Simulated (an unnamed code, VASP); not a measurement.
Two plane-wave programs on WS2

The input INCAR:

```
  PREC = Accurate
  ENCUT = 520
  EDIFF = 1E-6
  ISMEAR = 0
  SIGMA = 0.05
  LREAL = False
  LASPH = True
  NELM = 60
  ALGO = Normal
  ISIF = 2
  LWAVE = False
  LCHARG = True
  GGA = PE
  IVDW = 12
  LELF = True
  LVHAR = True
  NBANDS = 35
```

Contents of KPOINTS:

```
Automatic mesh
0
Gamma
  10 10 3
```

Contents of POSCAR:

```
WS2
1.0
   -3.1542061832      0.0000000000      0.0000000000
   -1.5771030916     -2.7316226834      0.0000000000
   -0.3941180626     -0.2275441695     12.1399091344
W S
2 4
Direct
    0.3125083333      0.3125083333      0.2500000000
    0.6041916667      0.6041916667      0.7500000000
    0.2816633912      0.2816633912      0.6202874207
    0.6566467245      0.6566467245      0.1202874207
    0.2600532755      0.2600532755      0.8797125793
    0.6350366088      0.6350366088      0.3797125793
```

Input for the unnamed code:

```yaml
crystal:
  lattice:
    - [-3.1542061832, 0.0, 0.0]
    - [-1.5771030916, -2.7316226834, 0.0]
    - [-0.3941180626, -0.2275441695, 12.1399091344]
  atoms:
    - { symbol: W, position: [0.3125083333, 0.3125083333, 0.25] }
    - { symbol: W, position: [0.6041916667, 0.6041916667, 0.75] }
    - { symbol: S, position: [0.2816633912, 0.2816633912, 0.6202874207] }
    - { symbol: S, position: [0.6566467245, 0.6566467245, 0.1202874207] }
    - { symbol: S, position: [0.2600532755, 0.2600532755, 0.8797125793] }
    - { symbol: S, position: [0.6350366088, 0.6350366088, 0.3797125793] }
basis:
  ecutwfc: 420
kpoints:
  mp_grid: { grid: [10, 10, 3] }
hamiltonian:
  xc: pbe
  dispersion: d3bj
scf:
  occupations: { method: gaussian, width: 0.05 }
output:
  forces: true
  stress: true
  eigenvalues: true
```

Alike in both runs: task single point; functional PBE; dispersion D3(BJ); k mesh 10 × 10 × 3; occupations gaussian, width 0.05 eV; no spin polarisation.

```csv
,VASP,unnamed code
version,VASP 6.6.1,unnamed code
potentials or method,"VASP PAW PBE potentials, release 64 (W_sv, S)","scalar-relativistic, plane waves, PAW"
plane-wave cutoff (eV),520,420
valence electrons in the cell,52,52
```

|  | VASP | unnamed code | unnamed code less VASP |
| --- | --- | --- | --- |
| gap on the k mesh at the Fermi level (eV) | 0.96 | 0.94 | -0.018 |
| least direct gap on the mesh (eV) | 2.15 | 2.15 | -0.003 |
| pressure (GPa) | 0.0 | 0.1 | +0.03 |
| traceless stress, the component that is largest in VASP (GPa) | 0.24 | 0.24 | +0.001 |
| rms of the force components (eV/Å) | 0.017 | 0.018 | +0.0005 |

Atom by atom the forces differ by 0.001 eV/Å (rms over components).

Neither program's run includes spin-orbit coupling.

How long it took:

|  | unnamed code | VASP |
| --- | --- | --- |
| wall time | 7.3 s | not given |
| run on | 2 threads | 1 core |
| processor | Arm Neoverse V2 | Intel Xeon 6975P-C (Granite Rapids) |
| launch command | `dft run input.yaml --threads 2 --pin off --max-ram 5120MiB --backend cpu --events-out ev --progress --plain --runs-dir out` | `mpirun -np 1 vasp_std > vasp.out` |

Each time is that of a single run on a shared host, so it is rough. A time includes anything else that the run computed. The unnamed code was a development build. These times show the scale of the cost.
